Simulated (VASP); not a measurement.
# CoO (Fm-3m) in VASP: further runs

Runs on CoO. Level: PBE. Tasks: single point.

Program: VASP 6.6.1. These are calculated values, not measurements. Logs are shortened: lines on timing, memory, paths and dates and some standing lists are left out, and cuts for length are marked.

## 1. The cell of the first run

It takes space group Fm-3m (No. 225, cubic). Conventional cell: a = 4.249 Å, b = 4.249 Å, c = 4.249 Å, α = 90.00°, β = 90.00°, γ = 90.00°. Within 2.8 Å of Co (site symmetry m-3m) lie 6 O at 2.12 Å. O (site symmetry m-3m) has 6 Co at 2.12 Å within 2.8 Å.

## 2. Single point, PBE

File INCAR:

```
ALGO = Normal
EDIFF = 1E-6
ENCUT = 520
GGA = PE
ISIF = 2
ISMEAR = 0
LASPH = T
LCHARG = F
LREAL = F
LWAVE = F
NBANDS = 14
NELM = 100
PREC = Accurate
SIGMA = 0.05
```

File KPOINTS:

```
k-points
0
Gamma
  14 14 14
```

File POSCAR:

```
CoO
1.0
    0.0000000000      2.1245315500      2.1245315500
    2.1245315500      0.0000000000      2.1245315500
    2.1245315500      2.1245315500      0.0000000000
Co O
1 1
Direct
    0.0000000000      0.0000000000      0.0000000000
    0.5000000000      0.5000000000      0.5000000000
```

Potentials or basis: VASP PAW PBE potentials, release 64 (Co, O).

Launch:

```console
cat potpaw_PBE.64/Co/POTCAR potpaw_PBE.64/O/POTCAR > POTCAR
mpirun -np 1 vasp_std > vasp.out
```

OUTCAR:

```text
EDIFF = 1E-6
   ENCUT = 520
   GGA = PE
   ISIF = 2
   ISMEAR = 0
   LASPH = T
   LREAL = F
   NELM = 100
   PREC = Accurate

 ion  position               nearest neighbor table
   1  0.000  0.000  0.000-   2 2.12   2 2.12   2 2.12   2 2.12   2 2.12   2 2.12
   2  0.500  0.500  0.500-   1 2.12   1 2.12   1 2.12   1 2.12   1 2.12   1 2.12

  LATTYP: Found a face centered cubic cell.
 ALAT       =     4.2490631000

  Lattice vectors:

 A1 = (   0.0000000000,   2.1245315500,   2.1245315500)
 A2 = (   2.1245315500,   0.0000000000,   2.1245315500)
 A3 = (   2.1245315500,   2.1245315500,   0.0000000000)

Analysis of symmetry for initial positions (statically):
=====================================================================
 Subroutine PRICEL returns:
 Original cell was already a primitive cell.

 Routine SETGRP: Setting up the symmetry group for a
 face centered cubic supercell.

 Subroutine GETGRP returns: Found 48 space group operations
 (whereof 48 operations were pure point group operations)
 out of a pool of 48 trial point group operations.

The static configuration has the point symmetry O_h .

Analysis of symmetry for dynamics (positions and initial velocities):
=====================================================================
 Subroutine PRICEL returns:
 Original cell was already a primitive cell.

 Routine SETGRP: Setting up the symmetry group for a
 face centered cubic supercell.

 Subroutine GETGRP returns: Found 48 space group operations
 (whereof 48 operations were pure point group operations)
 out of a pool of 48 trial point group operations.

The dynamic configuration has the point symmetry O_h .

 Subroutine INISYM returns: Found 48 space group operations
 (whereof 48 operations are pure point group operations),
 and found     1 'primitive' translations

----------------------------------------------------------------------------------------

                                     Primitive cell

  volume of cell :      19.1787

  direct lattice vectors                    reciprocal lattice vectors
     0.000000000  2.124531550  2.124531550    -0.235345999  0.235345999  0.235345999
     2.124531550  0.000000000  2.124531550     0.235345999 -0.235345999  0.235345999
     2.124531550  2.124531550  0.000000000     0.235345999  0.235345999 -0.235345999

  length of vectors
     3.004541332  3.004541332  3.004541332     0.407631228  0.407631228  0.407631228

  position of ions in fractional coordinates (direct lattice)
     0.000000000  0.000000000  0.000000000
     0.500000000  0.500000000  0.500000000

  ion indices of the primitive-cell ions
   primitive index   ion index
                 1           1
                 2           2

----------------------------------------------------------------------------------------

 KPOINTS: k-points

Automatic generation of k-mesh.
 Grid dimensions read from file:
 generate k-points for:   14   14   14

 Generating k-lattice:

  Cartesian coordinates                     Fractional coordinates (reciprocal lattice)
    -0.016810428  0.016810428  0.016810428     0.071428571  0.000000000  0.000000000
     0.016810428 -0.016810428  0.016810428     0.000000000  0.071428571  0.000000000
     0.016810428  0.016810428 -0.016810428     0.000000000  0.000000000  0.071428571

  Length of vectors
     0.029116516  0.029116516  0.029116516

  Shift w.r.t. Gamma in fractional coordinates (k-lattice)
     0.000000000  0.000000000  0.000000000

 Subroutine IBZKPT returns following result:
 ===========================================

 Found    104 irreducible k-points:

 Following reciprocal coordinates:
            Coordinates               Weight
  0.000000  0.000000  0.000000      1.000000
  0.071429  0.000000  0.000000      8.000000
  0.142857  0.000000  0.000000      8.000000
  0.214286  0.000000  0.000000      8.000000
  0.285714  0.000000  0.000000      8.000000
  0.357143  0.000000  0.000000      8.000000
[... 16 lines left out ...]
  0.214286  0.142857  0.000000     24.000000
  0.285714  0.142857  0.000000     24.000000
 [... further k-points ...]
   k-points           NKPTS =    104   k-points in BZ     NKDIM =    104   number of bands    NBANDS=     14
   number of dos      NEDOS =    301   number of ions     NIONS =      2
   total plane-waves  NPLWV =  13824
   dimension x,y,z NGX =    24 NGY =   24 NGZ =   24
   dimension x,y,z NGXF=    48 NGYF=   48 NGZF=   48
   ions per type =               1   1
   NGX,Y,Z   is equivalent  to a cutoff of  13.28, 13.28, 13.28 a.u.
   NGXF,Y,Z  is equivalent  to a cutoff of  26.56, 26.56, 26.56 a.u.
 SYSTEM =  unknown system
   PREC   = accura    normal or accurate (medium, high low for compatibility)
   ISTART =      0    job   : 0-new  1-cont  2-samecut
   ICHARG =      2    charge: 1-file 2-atom 10-const
   ISPIN  =      1    spin polarized calculation?
   LNONCOLLINEAR =      F non collinear calculations
   LSORBIT =      F    spin-orbit coupling
   LASPH  =      T    aspherical Exc in radial PAW
   ENCUT  =  520.0 eV  38.22 Ry    6.18 a.u.   5.59  5.59  5.59*2*pi/ulx,y,z
   NELM   =    100;   NELMIN=  2; NELMDL= -5     # of ELM steps
   EDIFF  = 0.1E-05   stopping-criterion for ELM
   LREAL  =      F    real-space projection
   EDIFFG = 0.1E-04   stopping-criterion for IOM
   NSW    =      0    number of steps for IOM
   IBRION =     -1    ionic relax: 0-MD 1-quasi-New 2-CG
   NFREE  =      0    steps in history (QN), initial steepest desc. (CG)
   ISIF   =      2    stress and relaxation
   ISYM   =      2    0-nonsym 1-usesym 2-fastsym
   POTIM  = 0.5000    time-step for ionic-motion
   TEBEG  =    0.0;   TEEND  =   0.0 temperature during run
   PSTRESS=    0.0 pullay stress
   NELECT =      15.0000    total number of electrons
   NUPDOWN=      -1.0000    fix difference up-down
   EMIN   =  10.00;   EMAX   =-10.00  energy-range for DOS
   EFERMI =   0.00;   METHOD = LEGACY
   ISMEAR =     0;   SIGMA  =   0.05  broadening in eV -4-tet -1-fermi 0-gaus
   EFERMI_NEDOS =   21; number of points for ismear=-14 and -15
   IALGO  =     38    algorithm
   IMIX   =      4    mixing-type and parameters
     AMIX     =   0.40;   BMIX     =  1.00
     AMIX_MAG =   1.60;   BMIX_MAG =  1.00
  volume/ion in A,a.u.               =       9.59        64.71
  Fermi-wavevector in a.u.,A,eV,Ry     =   1.508338  2.850346 30.954399  2.275084
  Thomas-Fermi vector in A             =   2.618806
   LORBIT       =      0    0 simple, 1 ext, 2 COOP (PROOUT), +10 PAW based schemes
   GGA     = PE    functional components
   LHFCALC =     F    Hartree Fock is set to
   AEXX    =    0.0000 exact exchange contribution
   IVDW    =     0    specifies the selected vdW correction
   LEPSILON=     F    determine dielectric tensor
   LRPA    =     F    only Hartree local field effects (RPA)
 non-spin polarized calculation
 Gauss-broadening in eV      SIGMA  =   0.05
  energy-cutoff  :      520.00
  volume of cell :       19.18
 maximum number of plane-waves:       533
   NGX = 11   NGY = 11   NGZ = 11

 number of electron      15.0000006 magnetization

 Free energy of the ion-electron system (eV)
  ---------------------------------------------------
  ext. energy  EPLUGINS =         0.00000000
  ---------------------------------------------------
  free energy    TOTEN  =       -12.59662137 eV

  energy without entropy =      -12.59317496  energy(sigma->0) =      -12.59489816

 E-fermi :   7.8288     XC(G=0): -12.4619

 val. band max:        7.8191793573   @ k =   0.2143   0.2143   0.0000
 cond. band min:       7.8293352784   @ k =  -0.2857   0.2857   0.0000
 fundamental gap:      0.0101559210
 Fermi energy:         7.8288096747

 k-point     1 :       0.0000    0.0000    0.0000
  band No.  band energies     occupation
      1     -12.5602      2.00000
      2       4.4791      2.00000
      3       4.4791      2.00000
      4       4.4791      2.00000
      5       6.4446      2.00000
      6       6.4446      2.00000
      7       6.4447      2.00000
      8       6.8196      2.00000
      9       6.8196      2.00000
     10       9.1913      0.00000
     11      24.9147      0.00000
     12      26.5518      0.00000
     13      26.5518      0.00000
     14      26.5518      0.00000

 k-point     2 :       0.0714    0.0000    0.0000
  band No.  band energies     occupation
      1     -12.5089      2.00000
      2       4.0802      2.00000
      3       4.2881      2.00000
      4       4.2881      2.00000
      5       6.4994      2.00000
      6       6.4994      2.00000
      7       6.5345      2.00000
      8       7.0206      2.00000
      9       7.0206      2.00000
     10       9.5334      0.00000
     11      23.9144      0.00000
     12      26.3862      0.00000
     13      26.3862      0.00000
     14      27.0323      0.00000

 k-point     3 :       0.1429    0.0000    0.0000
  band No.  band energies     occupation
      1     -12.3617      2.00000
      2       3.2020      2.00000
      3       3.8700      2.00000
      4       3.8700      2.00000
      5       6.6238      2.00000
      6       6.6238      2.00000
      7       6.6947      2.00000
      8       7.4989      2.00000
      9       7.4990      2.00000
     10      10.3513      0.00000
     11      22.2638      0.00000
     12      25.7380      0.00000
     13      25.7380      0.00000
     14      27.4745      0.00000
[... 324 lines left out ...]
 k-point    23 :       0.2143    0.1429    0.0000
  band No.  band energies     occupation
      1     -12.1490      2.00000
      2       2.1763      2.00000
      3       3.7054      2.00000
      4       3.7850      2.00000
      5       6.2302      2.00000
      6       6.9578      2.00000
      7       7.1373      2.00000
      8       7.2870      2.00000
      9       7.8679      0.26936
     10      11.7034      0.00000
     11      21.6805      0.00000
     12      23.4564      0.00000
     13      24.5184      0.00000
     14      25.4197      0.00000

 k-point    24 :       0.2857    0.1429    0.0000
  band No.  band energies     occupation
      1     -11.9370      2.00000
      2       1.5783      2.00000
      3       3.2010      2.00000
      4       3.4260      2.00000
      5       6.3573      2.00000
      6       7.1089      2.00000
      7       7.2878      2.00000
      8       7.7013      1.99969
      9       8.2988      0.00000
     10      12.5465      0.00000
     11      20.2589      0.00000
     12      22.2803      0.00000
     13      23.8983      0.00000
     14      26.1964      0.00000

 [... further k-points ...]
[... 5 lines left out ...]
  --------------------------------------------------------------------------------------
  -------------------------------------------------------------------------------------
  Total       -2.2570862     -2.2570862     -2.2570862     -0.0000000     -0.0000000     -0.0000000
  in kB     -188.5554906   -188.5554906   -188.5554906     -0.0000000     -0.0000000     -0.0000000
  external PRESSURE =    -188.5554906 kB  Pullay stress =       0.0000000 kB

 VOLUME and BASIS-vectors are now :
 -----------------------------------------------------------------------------
  energy-cutoff  :      520.00
  volume of cell :       19.18
      direct lattice vectors                 reciprocal lattice vectors
     0.000000000  2.124531550  2.124531550    -0.235345999  0.235345999  0.235345999
     2.124531550  0.000000000  2.124531550     0.235345999 -0.235345999  0.235345999
     2.124531550  2.124531550  0.000000000     0.235345999  0.235345999 -0.235345999

 POSITION                                       TOTAL-FORCE (eV/Angst)
 -----------------------------------------------------------------------------------
      0.00000      0.00000      0.00000         0.000000      0.000000      0.000000
      2.12453      2.12453      2.12453        -0.000000     -0.000000     -0.000000
 -----------------------------------------------------------------------------------
    total drift:                                0.000000     -0.000000     -0.000000

  FREE ENERGIE OF THE ION-ELECTRON SYSTEM (eV)
  ---------------------------------------------------
  free  energy   TOTEN  =       -12.5966213665 eV

  energy  without entropy=      -12.5931749623  energy(sigma->0) =      -12.59489816
```

Run time: 16 s. Hardware: 1 thread of Intel Xeon Platinum 8559C (Emerald Rapids), shared host; peak memory 0.16 GiB.

Results:

```
Free energy : -12.5966 eV
Pressure    : -18.9 GPa
```

Caveat: an odd number of electrons without spin polarisation forces a metal; a magnetic or distorted state may lie lower; the run has no spin polarisation; semilocal functionals often make such compounds metallic where correlation or magnetic order opens a gap, which also shifts bond lengths.

[end of part 1 of 3]
